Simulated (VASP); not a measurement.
Set up this calculation in VASP 6.6.1, as the native input.

* Task: single point
* Functional: PBE
* Potentials or basis: VASP PAW PBE potentials, release 64 (Si, Ga_d, O)
* Cutoff: 520 eV
* k mesh: 1 × 1 × 1
* Occupations: fermi-dirac, width 0.01 eV
* Spin: collinear spin
* Fixed moment: 1 μB
* Dipole correction: no
* Further INCAR settings: ALGO = Normal; EDIFF = 1e-06; NBANDS = 86

The structure of GaSi7O15 (a cell with a defect) lies in POSCAR:

```
GaSi7O15
1.0
    0.0000000000      5.0813926900      7.0944098900
    5.0813926900      0.0000000000      7.0944098900
    5.0813926900      5.0813926900      0.0000000000
Si Ga O
7 1 15
Direct
    0.2552094746      0.2466137996      0.4960597606
    0.7366674661      0.7653940394      0.9940344372
    0.1156258962      0.6282290660      0.1198489181
    0.6233406465      0.1456044926      0.6136328337
    0.3942834174      0.8591764387      0.3744513052
    0.8848634978      0.3589799137      0.8768840282
    0.0144086464      0.0011376783      0.2543956133
    0.5100507066      0.4756776497      0.7456615340
    0.0240852629      0.3401494008      0.6402949978
    0.4980766719      0.8837052032      0.1250641073
    1.0776546619      0.7962190226      0.2113748227
    0.3937244343      0.2330909132      0.6122684720
    0.8861715661      0.6989567496      1.1320330139
    0.1600481489      0.9352291357      0.3973315249
    0.6910853568      0.3604271884      0.9042361416
    0.0328479720      0.1573193598      0.0391135988
    0.5443668124      0.6185635973      0.4849441106
    0.3735583341      0.0118098702      0.4740415785
    0.8091130446      0.5695501778      0.9238779949
    0.2419747630      0.6188094453      0.8817947129
    0.7711784883      0.1310510275      0.3852837964
    0.2420975986      0.3984136026      0.2686777259
    0.7417879989      0.9357519494      0.7807253103
```

The input as run:

INCAR

```
PREC     = Accurate       # precision mode
ENCUT    = 520            # plane-wave cutoff, eV
EDIFF    = 1E-6           # SCF threshold, eV
ISMEAR   = -1             # smearing method
SIGMA    = 0.01           # smearing width, eV
LREAL    = F              # projectors in reciprocal space
LASPH    = T              # aspherical terms in the spheres
NELM     = 200            # most SCF steps
ALGO     = Normal         # electronic algorithm
ISIF     = 2              # what is computed and relaxed
LWAVE    = F              # write WAVECAR
LCHARG   = T              # write CHGCAR
ISPIN    = 2              # spin polarisation
MAGMOM   = 0.043 0.043 0.043 0.043 0.043 0.043 0.043 0.043 0.043 0.043 0.043 0.043 0.043 0.043 0.043 0.043 0.043 0.043 0.043 0.043 0.043 0.043 0.043 # initial moments
LORBIT   = 11             # projections on sites
NUPDOWN  = 1.0            # fixed moment
GGA      = PE             # functional
LELF     = T              # ELF
LVHAR    = T            
NBANDS   = 86             # bands
GGA_COMPAT= F
```

KPOINTS

```
Automatic mesh
0
Gamma
  1 1 1
```

Potentials or basis: VASP PAW PBE potentials, release 64 (Si, Ga_d, O).

The run is started by

```console
$ cat potpaw_PBE.64/Si/POTCAR potpaw_PBE.64/Ga_d/POTCAR potpaw_PBE.64/O/POTCAR > POTCAR
$ mpirun -np 1 vasp_gam > vasp.out
```

Results of the run:

The pressure is 0.9 GPa, the largest force is 0.072 eV/Å and the net moment is 1.00 μB per cell. The site moments are Si +0.01, +0.00, +0.13 (each value once); Ga +0.11; O +0.00, +0.04, -0.00, +0.05 (each value once) μB. The valence electrons inside the program's atomic spheres are Si 1.62, 1.61, 1.63 (each value once); Ga 11.80; O 5.24, 5.23, 5.22, 5.14, 5.13, 5.25 (each value once).

Caveat: the k points lie up to 0.98 Å⁻¹ apart, too coarse for converged energies, forces and pressures; the total moment is fixed, so each spin has its own Fermi level and the state may be an excited one.

It took 90 s on 1 thread of AMD EPYC 9R45 96-Core Processor (Zen 5), with other jobs on the host, peak memory 0.73 GiB.
